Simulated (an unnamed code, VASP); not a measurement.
**One calculation of Ta5Ti3, two programs**

File INCAR:

```
  PREC = Accurate
  ENCUT = 520
  EDIFF = 1E-6
  ISMEAR = 0
  SIGMA = 0.2
  LREAL = F
  LASPH = T
  NELM = 80
  ALGO = Fast
  ISIF = 2
  LWAVE = F
  LCHARG = T
  GGA = PE
  LELF = T
  LVHAR = T
  NBANDS = 56
```

The input KPOINTS:

```
Automatic mesh
0
Gamma
  8 8 2
```

The input POSCAR:

```
Ta5Ti3
1.0
    1.6621979687     -2.3176220044      0.0000000000
    1.6621979687      2.3176220044      0.0000000000
    0.0000000000      0.0000000000     18.5998942011
Ti Ta
3 5
Direct
    0.0000000000      0.0000000000      0.5000000000
    0.5000000000      0.5000000000      0.6228297147
    0.5000000000      0.5000000000      0.3771702853
    0.0000000000      0.0000000000      0.7465483456
    1.0000000000      1.0000000000      0.2534516544
    0.5000000000      0.5000000000      0.1268775600
    0.0000000000      1.0000000000      0.0000000000
    0.5000000000      0.5000000000      0.8731224400
```

Input for the unnamed code:

```yaml
crystal:
  lattice:
    - [1.6621979687, -2.3176220044, 0.0]
    - [1.6621979687, 2.3176220044, 0.0]
    - [0.0, 0.0, 18.5998942011]
  atoms:
    - { symbol: Ti, position: [0.0, 0.0, 0.5] }
    - { symbol: Ti, position: [0.5, 0.5, 0.6228297147] }
    - { symbol: Ti, position: [0.5, 0.5, 0.3771702853] }
    - { symbol: Ta, position: [0.0, 0.0, 0.7465483456] }
    - { symbol: Ta, position: [1.0, 1.0, 0.2534516544] }
    - { symbol: Ta, position: [0.5, 0.5, 0.12687756] }
    - { symbol: Ta, position: [0.0, 1.0, 0.0] }
    - { symbol: Ta, position: [0.5, 0.5, 0.87312244] }
basis:
  ecutwfc: 420
kpoints:
  mp_grid: { grid: [8, 8, 2] }
hamiltonian:
  xc: pbe
scf:
  occupations: { method: gaussian, width: 0.2 }
  lower_state_search: "off"
output:
  forces: true
  stress: true
  eigenvalues: true
```

Alike in both runs: task single point; functional PBE; k mesh 8 × 8 × 2; occupations gaussian, width 0.2 eV; no spin polarisation.

```csv
,VASP,unnamed code
version,VASP 6.6.1,unnamed code
potentials or method,"VASP PAW PBE potentials, release 64 (Ti_sv, Ta_pv)","scalar-relativistic, plane waves, PAW"
plane-wave cutoff (eV),520,420
valence electrons in the cell,91,101
```

```csv
,VASP,unnamed code,unnamed code less VASP
gap on the k mesh at the Fermi level (eV),none,none,-
pressure (GPa),-0.1,-0.1,+0.02
"traceless stress, the component that is largest in VASP (GPa)",0.30,0.29,-0.011
rms of the force components (eV/Å),0.005,0.006,+0.0010
```

Atom by atom the forces differ by 0.003 eV/Å (rms over components). A gap of «none» marks a metal or a gap that the smearing closes. The functional is the same, so the differences come from potentials, cutoffs and numerics. VASP's potentials hold 91 valence electrons a cell and the unnamed code's 101, so a difference there can come from the potentials and not from the codes.

Spin-orbit coupling is off throughout.

Run times:

|  | unnamed code | VASP |
| --- | --- | --- |
| wall time | 17 s | not given |
| run on | 1 thread | 1 core |
| processor | Intel Xeon Platinum 8259CL (Skylake/Cascade Lake) | Intel Xeon 6975P-C (Granite Rapids) |
| launch command | `dft run input.yaml --threads 1 --pin off --max-ram 2560MiB --backend cpu --events-out ev --progress --plain --runs-dir out` | `mpirun -np 1 vasp_std > vasp.out` |

Each time is that of a single run on a shared host, so it is rough. A run may also have computed things that aren't shown. The unnamed code was a development build. These times show the scale of the cost.
